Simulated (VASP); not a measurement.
Here is a VASP 6.6.1 calculation.

File INCAR:

```
SYSTEM = CsLiCr2Te2S3
PREC     = Accurate       ! precision mode
ENCUT    = 520            ! plane-wave cutoff, eV
EDIFF    = 1E-6           ! SCF threshold, eV
ISMEAR   = -1             ! smearing method
SIGMA    = 0.05           ! smearing width, eV
LREAL    = .FALSE.        ! projectors in reciprocal space
LASPH    = .TRUE.         ! aspherical terms in the spheres
NELM     = 150            ! most SCF steps
ALGO     = Normal         ! electronic algorithm
ISIF     = 2              ! what is computed and relaxed
LWAVE    = .FALSE.        ! write WAVECAR
LCHARG   = .FALSE.        ! write CHGCAR
ISPIN    = 2              ! spin polarisation
MAGMOM   = 0 0 3 3 0 0 0 0 0 ! initial moments
LORBIT   = 11             ! projections on sites
LMAXMIX  = 4              ! l up to which the mixer works
GGA      = RP             ! functional
NBANDS   = 47             ! bands
```

The input KPOINTS:

```
Automatic mesh
0
G
  3 5 3
  0 0 0
```

File POSCAR:

```
CsLiCr2Te2S3
1.0
    7.1500373552      0.0000000000      0.0313967035
    0.0000000000      4.0602709352      0.0000000000
   -2.6700099804      0.0000000000      8.9591783966
Cs Li Cr Te S
1 1 2 2 3
Direct
    0.0750011209      0.0000000000      0.3723393604
    0.8705023530      0.5000000000      0.7915990647
    0.1266485089      0.0000000000      0.9468525760
    0.5903133447      0.5000000000      0.9692184839
    0.5049925013      0.0000000000      0.1457111770
    0.5599689218      0.0000000000      0.7523594853
    0.8757568177      0.0000000000      0.6905214169
    0.2526489625      0.5000000000      0.8479980279
    0.9586174692      0.5000000000      0.0513404079
```

Potentials or basis: VASP PAW PBE potentials, release 64 (Cs_sv, Li_sv, Cr_pv, Te, S).

The run is started by

```sh
$ cat potpaw_PBE.64/Cs_sv/POTCAR potpaw_PBE.64/Li_sv/POTCAR potpaw_PBE.64/Cr_pv/POTCAR potpaw_PBE.64/Te/POTCAR potpaw_PBE.64/S/POTCAR > POTCAR
$ mpirun -np 1 vasp_std > vasp.out
```

Question: Predict the net moment.

Answer: 6.00 μB per cell.

Question: What does it give for the site moments?

Answer: Cs -0.00; Li -0.00; Cr +3.17, +3.02; Te -0.18, -0.07; S -0.04, -0.15, -0.08 μB.

Question: Predict the band gap on the k mesh.

Answer: 0.62 eV (least direct gap 0.79 eV).

Question: Predict the largest force.

Answer: 0.034 eV/Å.

Forces in eV/Å, atoms in the order of the input:
```
Cs   0.001  0.000  0.006
Li   0.000  0.000  0.018
Cr  -0.003  0.000  0.000
Cr   0.006  0.000  0.004
Te  -0.004  0.000 -0.001
Te   0.033  0.000 -0.005
S   -0.033  0.000 -0.006
S    0.003  0.000 -0.009
S   -0.002  0.000 -0.007
```

Caveat: the PAW data sets were made with another functional, which shifts forces and pressure a little; spin-orbit coupling is left out, which moves the levels of the heavy elements; the run started ferromagnetic, and an antiferromagnetic order may lie lower in energy. A k mesh can miss the band edges.

Run time: the RPBE single point behind this (9 atoms in its input) took 11 min of wall time on one MPI rank of Intel Xeon 8481C. The host was shared with other jobs, which can slow a run.
